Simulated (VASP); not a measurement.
# InSe in VASP: single point with PBE

Aim: the single point of InSe with PBE.

All numbers are computed with VASP 6.6.1; they aren't measurements. Logs are shortened: lines on timing, memory, paths and dates and some standing lists are left out, and cuts for length are marked.

### Step 1. The cell of the first run

The cell holds a sheet with vacuum, 16 atoms: a = 4.000 Å, b = 4.000 Å, c = 84.480 Å, α = 90.00°, β = 90.00°, γ = 120.00°.

### Step 2. Single point, PBE

File INCAR:

```
PREC = Accurate ; ENCUT = 400
EDIFF = 1E-6 ; ISMEAR = 0
SIGMA = 0.01 ; LREAL = False
LASPH = True ; NELM = 120
ALGO = Normal ; ISIF = 2
LWAVE = False ; LCHARG = True
LDIPOL = True ; IDIPOL = 3
DIPOL = 0.5 0.5 0.286 ; GGA = PE
LELF = True ; LVHAR = True
LVACPOTAV = True ; NBANDS = 90
GGA_COMPAT = False ; NELMDL = -8
```

File KPOINTS:

```
Automatic mesh
0
Gamma
  9 9 1
```

File POSCAR:

```
InSe
1.0
    4.0000000000      0.0000000000      0.0000000000
   -2.0000000000      3.4641016151      0.0000000000
    0.0000000000      0.0000000000     84.4799999969
Se In
8 8
Direct
    0.3333333333      0.6666666667      0.1115720712
    0.3333333333      0.6666666667      0.1736242917
    0.0000000000      0.0000000000      0.2072446760
    0.0000000000      0.0000000000      0.2693443623
    0.6666666667      0.3333333333      0.3028898930
    0.6666666667      0.3333333333      0.3649940665
    0.3333333333      0.6666666667      0.3985696885
    0.3333333333      0.6666666667      0.4606120821
    0.0000000000      0.0000000000      0.1263366452
    0.0000000000      0.0000000000      0.1587964295
    0.6666666667      0.3333333333      0.2220468768
    0.6666666667      0.3333333333      0.2545212436
    0.3333333333      0.6666666667      0.3176972230
    0.3333333333      0.6666666667      0.3501733911
    0.0000000000      0.0000000000      0.4133855424
    0.0000000000      0.0000000000      0.4458430324
```

Potentials or basis: VASP PAW PBE potentials, release 64 (Se, In_d).

The run is started by

```bash
$ cat potpaw_PBE.64/Se/POTCAR potpaw_PBE.64/In_d/POTCAR > POTCAR
$ mpirun -np 1 vasp_std > vasp.out
```

OUTCAR:

```text
PREC = Accurate
   ENCUT = 400
   EDIFF = 1E-6
   ISMEAR = 0
   LREAL = False
   LASPH = True
   NELM = 120
   ISIF = 2
   GGA = PE
   NELMDL = -8

 ion  position               nearest neighbor table
   1  0.333  0.667  0.112-   9 2.62   9 2.62   9 2.62
   2  0.333  0.667  0.174-  10 2.63  10 2.63  10 2.63
   3  0.000  0.000  0.207-  11 2.63  11 2.63  11 2.63
   4  0.000  0.000  0.269-  12 2.63  12 2.63  12 2.63
   5  0.667  0.333  0.303-  13 2.63  13 2.63  13 2.63
   6  0.667  0.333  0.365-  14 2.63  14 2.63  14 2.63
   7  0.333  0.667  0.399-  15 2.63  15 2.63  15 2.63
   8  0.333  0.667  0.461-  16 2.62  16 2.62  16 2.62
   9  0.000  0.000  0.126-   1 2.62   1 2.62   1 2.62  10 2.74
  10  0.000  0.000  0.159-   2 2.63   2 2.63   2 2.63   9 2.74
  11  0.667  0.333  0.222-   3 2.63   3 2.63   3 2.63  12 2.74
  12  0.667  0.333  0.255-   4 2.63   4 2.63   4 2.63  11 2.74
  13  0.333  0.667  0.318-   5 2.63   5 2.63   5 2.63  14 2.74
  14  0.333  0.667  0.350-   6 2.63   6 2.63   6 2.63  13 2.74
  15  0.000  0.000  0.413-   7 2.63   7 2.63   7 2.63  16 2.74
  16  0.000  0.000  0.446-   8 2.62   8 2.62   8 2.62  15 2.74

  LATTYP: Found a hexagonal cell.
 ALAT       =     4.0000000000
 C/A-ratio  =    21.1199999992

  Lattice vectors:

 A1 = (   4.0000000000,   0.0000000000,   0.0000000000)
 A2 = (  -2.0000000000,   3.4641016151,   0.0000000000)
 A3 = (   0.0000000000,   0.0000000000,  84.4799999969)

Analysis of symmetry for initial positions (statically):
=====================================================================
 Subroutine PRICEL returns:
 Original cell was already a primitive cell.

 Routine SETGRP: Setting up the symmetry group for a
 hexagonal supercell.

 Subroutine GETGRP returns: Found  6 space group operations
 (whereof  6 operations were pure point group operations)
 out of a pool of 24 trial point group operations.

The static configuration has the point symmetry C_3v.

Analysis of symmetry for dynamics (positions and initial velocities):
=====================================================================
 Subroutine PRICEL returns:
 Original cell was already a primitive cell.

 Routine SETGRP: Setting up the symmetry group for a
 hexagonal supercell.

 Subroutine GETGRP returns: Found  6 space group operations
 (whereof  6 operations were pure point group operations)
 out of a pool of 24 trial point group operations.

The dynamic configuration has the point symmetry C_3v.

 Subroutine INISYM returns: Found  6 space group operations
 (whereof  6 operations are pure point group operations),
 and found     1 'primitive' translations

----------------------------------------------------------------------------------------

                                     Primitive cell

  volume of cell :    1170.5892

  direct lattice vectors                    reciprocal lattice vectors
     4.000000000  0.000000000  0.000000000     0.250000000  0.144337567  0.000000000
    -2.000000000  3.464101615  0.000000000     0.000000000  0.288675135  0.000000000
     0.000000000  0.000000000 84.479999997     0.000000000  0.000000000  0.011837121

  length of vectors
     4.000000000  4.000000000 84.479999997     0.288675135  0.288675135  0.011837121

  position of ions in fractional coordinates (direct lattice)
     0.333333333  0.666666667  0.111572071
     0.333333333  0.666666667  0.173624292
     0.000000000  0.000000000  0.207244676
     0.000000000  0.000000000  0.269344362
     0.666666667  0.333333333  0.302889893
     0.666666667  0.333333333  0.364994067
[... 8 lines left out ...]
     0.000000000  0.000000000  0.413385542
     0.000000000  0.000000000  0.445843032

  ion indices of the primitive-cell ions
   primitive index   ion index
                 1           1
                 2           2
                 3           3
                 4           4
                 5           5
                 6           6
[... 8 lines left out ...]
                15          15
                16          16

----------------------------------------------------------------------------------------

 KPOINTS: Automatic mesh

Automatic generation of k-mesh.
 Grid dimensions read from file:
 generate k-points for:    9    9    1

 Generating k-lattice:

  Cartesian coordinates                     Fractional coordinates (reciprocal lattice)
     0.027777778  0.016037507  0.000000000     0.111111111  0.000000000  0.000000000
     0.000000000  0.032075015  0.000000000     0.000000000  0.111111111  0.000000000
     0.000000000  0.000000000  0.011837121     0.000000000  0.000000000  1.000000000

  Length of vectors
     0.032075015  0.032075015  0.011837121

  Shift w.r.t. Gamma in fractional coordinates (k-lattice)
     0.000000000  0.000000000  0.000000000

 Subroutine IBZKPT returns following result:
 ===========================================

 Found     12 irreducible k-points:

 Following reciprocal coordinates:
            Coordinates               Weight
  0.000000  0.000000  0.000000      1.000000
  0.111111 -0.000000  0.000000      6.000000
  0.222222  0.000000  0.000000      6.000000
  0.333333  0.000000  0.000000      6.000000
  0.444444  0.000000  0.000000      6.000000
  0.111111  0.111111  0.000000      6.000000
  0.222222  0.111111  0.000000     12.000000
  0.333333  0.111111  0.000000     12.000000
  0.444444  0.111111  0.000000      6.000000
  0.222222  0.222222  0.000000      6.000000
  0.333333  0.222222  0.000000     12.000000
  0.333333  0.333333  0.000000      2.000000
   k-points           NKPTS =     12   k-points in BZ     NKDIM =     12   number of bands    NBANDS=     90
   number of dos      NEDOS =    301   number of ions     NIONS =     16
   total plane-waves  NPLWV = 439040
   dimension x,y,z NGX =    28 NGY =   28 NGZ =  560
   dimension x,y,z NGXF=    56 NGYF=   56 NGZF= 1120
   ions per type =               8   8
   NGX,Y,Z   is equivalent  to a cutoff of  11.64, 11.64, 11.02 a.u.
   NGXF,Y,Z  is equivalent  to a cutoff of  23.27, 23.27, 22.04 a.u.
 SYSTEM =  unknown system
   PREC   = accura    normal or accurate (medium, high low for compatibility)
   ISTART =      0    job   : 0-new  1-cont  2-samecut
   ICHARG =      2    charge: 1-file 2-atom 10-const
   ISPIN  =      1    spin polarized calculation?
   LNONCOLLINEAR =      F non collinear calculations
   LSORBIT =      F    spin-orbit coupling
   LASPH  =      T    aspherical Exc in radial PAW
   ENCUT  =  400.0 eV  29.40 Ry    5.42 a.u.   6.52  6.52137.77*2*pi/ulx,y,z
   NELM   =    120;   NELMIN=  2; NELMDL= -8     # of ELM steps
   EDIFF  = 0.1E-05   stopping-criterion for ELM
   LREAL  =      F    real-space projection
   EDIFFG = 0.1E-04   stopping-criterion for IOM
   NSW    =      0    number of steps for IOM
   IBRION =     -1    ionic relax: 0-MD 1-quasi-New 2-CG
   NFREE  =      0    steps in history (QN), initial steepest desc. (CG)
   ISIF   =      2    stress and relaxation
   ISYM   =      2    0-nonsym 1-usesym 2-fastsym
   POTIM  = 0.5000    time-step for ionic-motion
   TEBEG  =    0.0;   TEEND  =   0.0 temperature during run
   PSTRESS=    0.0 pullay stress
   NELECT =     152.0000    total number of electrons
   NUPDOWN=      -1.0000    fix difference up-down
   EMIN   =  10.00;   EMAX   =-10.00  energy-range for DOS
   EFERMI =   0.00;   METHOD = LEGACY
   ISMEAR =     0;   SIGMA  =   0.01  broadening in eV -4-tet -1-fermi 0-gaus
   EFERMI_NEDOS =   21; number of points for ismear=-14 and -15
   IALGO  =     38    algorithm
   IMIX   =      4    mixing-type and parameters
     AMIX     =   0.40;   BMIX     =  1.00
     AMIX_MAG =   1.60;   BMIX_MAG =  1.00
  volume/ion in A,a.u.               =      73.16       493.72
  Fermi-wavevector in a.u.,A,eV,Ry     =   0.829000  1.566583  9.350481  0.687241
  Thomas-Fermi vector in A             =   1.941472
   LORBIT       =      0    0 simple, 1 ext, 2 COOP (PROOUT), +10 PAW based schemes
   GGA     = PE    functional components
   LHFCALC =     F    Hartree Fock is set to
   AEXX    =    0.0000 exact exchange contribution
   IVDW    =     0    specifies the selected vdW correction
   LEPSILON=     F    determine dielectric tensor
   LRPA    =     F    only Hartree local field effects (RPA)
 non-spin polarized calculation
 Gauss-broadening in eV      SIGMA  =   0.01
  energy-cutoff  :      400.00
  volume of cell :     1170.59
 maximum number of plane-waves:     21551
 NGX is ok and might be reduce to    28

 dipolmoment           0.000000      0.000000      0.000003 electrons x Angstroem

 number of electron     152.0000030 magnetization

 dipolmoment           0.000000      0.000000     -0.000074 electrons x Angstroem

 Free energy of the ion-electron system (eV)
  ---------------------------------------------------
  ext. energy  EPLUGINS =         0.00000000
  ---------------------------------------------------
  free energy    TOTEN  =       -56.31866453 eV

  energy without entropy =      -56.31866453  energy(sigma->0) =      -56.31866453

 E-fermi :  -1.4538     XC(G=0):  -3.6400

 val. band max:       -1.5551767195   @ k =   0.1111  -0.0000   0.0000
 cond. band min:      -0.9004420888   @ k =   0.0000   0.0000   0.0000
 fundamental gap:      0.6547346307
 Fermi energy:        -1.4538028662

 k-point     1 :       0.0000    0.0000    0.0000
  band No.  band energies     occupation
      1     -16.3616      2.00000
      2     -16.3609      2.00000
      3     -16.3486      2.00000
      4     -16.3458      2.00000
      5     -16.1456      2.00000
      6     -16.1456      2.00000
[... 80 lines left out ...]
     87       2.7579      0.00000
     88       2.7633      0.00000

 k-point     2 :       0.1111   -0.0000    0.0000
  band No.  band energies     occupation
      1     -16.3620      2.00000
      2     -16.3612      2.00000
      3     -16.3488      2.00000
      4     -16.3460      2.00000
      5     -16.1970      2.00000
      6     -16.1919      2.00000
[... 899 lines left out ...]
     87       2.0923      0.00000
     88       2.2629      0.00000

 k-point    12 :       0.3333    0.3333    0.0000
  band No.  band energies     occupation
      1     -16.4872      2.00000
      2     -16.4864      2.00000
      3     -16.4714      2.00000
      4     -16.4690      2.00000
      5     -16.3839      2.00000
      6     -16.3830      2.00000
[... 80 lines left out ...]
     87       1.9266      0.00000
     88       1.9828      0.00000
 [bands above 88 left out]

------------------------ aborting loop because EDIFF is reached ----------------------------------------

 vacuum level on the upper side and lower side of the slab       (xc-potential included)        -0.084        -0.083

  FORCE on cell =-STRESS in cart. coord.  units (eV):
  Direction    XX          YY          ZZ          XY          YZ          ZX
  --------------------------------------------------------------------------------------
  -------------------------------------------------------------------------------------
  Total       10.6471245     10.6471245     12.4376499     -0.0000000      0.0000000      0.0000000
  in kB       14.5726453     14.5726453     17.0233250     -0.0000000      0.0000000      0.0000000
  external PRESSURE =      15.3895385 kB  Pullay stress =       0.0000000 kB

 VOLUME and BASIS-vectors are now :
 -----------------------------------------------------------------------------
  energy-cutoff  :      400.00
  volume of cell :     1170.59
      direct lattice vectors                 reciprocal lattice vectors
     4.000000000  0.000000000  0.000000000     0.250000000  0.144337567  0.000000000
    -2.000000000  3.464101615  0.000000000     0.000000000  0.288675135  0.000000000
     0.000000000  0.000000000 84.479999997     0.000000000  0.000000000  0.011837121

 POSITION                                       TOTAL-FORCE (eV/Angst)
 -----------------------------------------------------------------------------------
     -0.00000      2.30940      9.42561         0.000000     -0.000000     -0.525908
     -0.00000      2.30940     14.66778        -0.000000     -0.000000      0.298415
      0.00000      0.00000     17.50803         0.000000     -0.000000     -0.296301
      0.00000      0.00000     22.75421         0.000000     -0.000000      0.295282
      2.00000      1.15470     25.58814        -0.000000      0.000000     -0.291457
      2.00000      1.15470     30.83470         0.000000     -0.000000      0.296028
[... 8 lines left out ...]
      0.00000      0.00000     34.92281         0.000000     -0.000000      0.098727
      0.00000      0.00000     37.66482         0.000000     -0.000000     -0.072846
 -----------------------------------------------------------------------------------
    total drift:                                0.000002     -0.000001      0.001243

  FREE ENERGIE OF THE ION-ELECTRON SYSTEM (eV)
  ---------------------------------------------------
  free  energy   TOTEN  =       -56.3186645309 eV

  energy  without entropy=      -56.3186645309  energy(sigma->0) =      -56.31866453

 vacuum level on the upper side and lower side of the slab         3.715         3.716
```

It took 55 min on 1 thread of Intel Xeon 8259CL, shared host; peak memory 1.2 GiB.

Results:

```
Free energy                            : -56.3187 eV
Largest force                          : 0.526 eV/Å
Band gap on the k mesh                 : 0.65 eV (least direct gap 0.69 eV)
Ionisation potential of the upper face : 5.27 eV
```

Forces in eV/Å, atoms in the order of the input:
```
Se   0.000  0.000 -0.526
Se   0.000  0.000  0.298
Se   0.000  0.000 -0.296
Se   0.000  0.000  0.295
Se   0.000  0.000 -0.291
Se   0.000  0.000  0.296
Se   0.000  0.000 -0.292
Se   0.000  0.000  0.524
In   0.000  0.000  0.073
In   0.000  0.000 -0.101
In   0.000  0.000  0.104
In   0.000  0.000 -0.106
In   0.000  0.000  0.104
In   0.000  0.000 -0.108
In   0.000  0.000  0.099
In   0.000  0.000 -0.073
```

Caveat: spin-orbit coupling is left out, which moves the levels of the heavy elements.
